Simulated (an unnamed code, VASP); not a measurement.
**PdPtSe4: VASP beside the unnamed code**

The input INCAR:

```
PREC = Accurate ; ENCUT = 500
EDIFF = 1E-6 ; ISMEAR = 0
SIGMA = 0.1 ; LREAL = False
LASPH = True ; NELM = 200
ALGO = Normal ; ISIF = 2
LWAVE = False ; LCHARG = False
ISPIN = 2 ; MAGMOM = 1 1 0 0 0 0
LORBIT = 11 ; LMAXMIX = 4
GGA = PE ; NBANDS = 35
GGA_COMPAT = False
```

The input KPOINTS:

```
Automatic mesh
0
Gamma
  6 6 2
```

The input POSCAR:

```
PdPtSe4
1.0
    3.9397507700      0.0000000000      0.0000000000
   -1.9698753800      3.4119242500      0.0000000000
    0.0000000000      0.0000000000     10.7105339600
Pd Pt Se
1 1 4
Direct
    0.0000000000      0.0000000000      0.5000000000
    0.0000000000      0.0000000000      0.0000000000
    0.3333333300      0.6666666700      0.1250000000
    0.3333333300      0.6666666700      0.6250000000
    0.6666666700      0.3333333300      0.3750000000
    0.6666666700      0.3333333300      0.8750000000
```

Input for the unnamed code:

```yaml
crystal:
  lattice:
    - [3.93975077, 0.0, 0.0]
    - [-1.96987538, 3.41192425, 0.0]
    - [0.0, 0.0, 10.71053396]
  atoms:
    - { symbol: Pd, position: [0.0, 0.0, 0.5], spin: 1.0 }
    - { symbol: Pt, position: [0.0, 0.0, 0.0], spin: 1.0 }
    - { symbol: Se, position: [0.33333333, 0.66666667, 0.125] }
    - { symbol: Se, position: [0.33333333, 0.66666667, 0.625] }
    - { symbol: Se, position: [0.66666667, 0.33333333, 0.375] }
    - { symbol: Se, position: [0.66666667, 0.33333333, 0.875] }
basis:
  ecutwfc: 420
kpoints:
  mp_grid: { grid: [6, 6, 2] }
hamiltonian:
  xc: pbe
scf:
  occupations: { method: gaussian, width: 0.1 }
  lower_state_search: "off"
output:
  forces: true
  stress: true
  eigenvalues: true
  populations: true
magnetization:
  spin_polarized: true
```

Alike in both runs: task single point; functional PBE; k mesh 6 × 6 × 2; occupations gaussian, width 0.1 eV; collinear spin.

|  | VASP | unnamed code |
| --- | --- | --- |
| version | VASP 6.6.1 | unnamed code |
| potentials or method | VASP PAW PBE potentials, release 64 (Pd, Pt, Se) | scalar-relativistic, plane waves, PAW |
| plane-wave cutoff (eV) | 500 | 420 |
| valence electrons in the cell | 44 | 100 |

VASP gave:

* gap on the k mesh at the Fermi level (eV): none
* pressure (GPa): -8.9
* traceless stress, the component that is largest in VASP (GPa): 1.95
* rms of the force components (eV/Å): 0.409
* net moment per atom (μB): 0.00

Q: What did the unnamed code give for the same quantities?

A: gap on the k mesh at the Fermi level (eV): none; pressure (GPa): -8.8; traceless stress, the component that is largest in VASP (GPa): 1.96; rms of the force components (eV/Å): 0.410; net moment per atom (μB): 0.00.

Atom by atom the forces differ by 0.001 eV/Å (rms over components). A gap of «none» marks a metal or a gap that the smearing closes. VASP's potentials hold 44 valence electrons a cell and the unnamed code's 100, so a difference there can come from the potentials and not from the codes. The unnamed code's warnings: seeded moment not kept.

Spin-orbit coupling is off throughout.

Time and hardware:

- unnamed code: 32 s of wall time on 1 thread of an Arm Neoverse V1, started by `dft run input.yaml --threads 1 --pin off --max-ram 2560MiB --backend cpu --events-out ev --progress --plain --runs-dir out`.

Each time is that of a single run on a shared host, so it is rough. A time includes anything else that the run computed. The unnamed code was a development build.
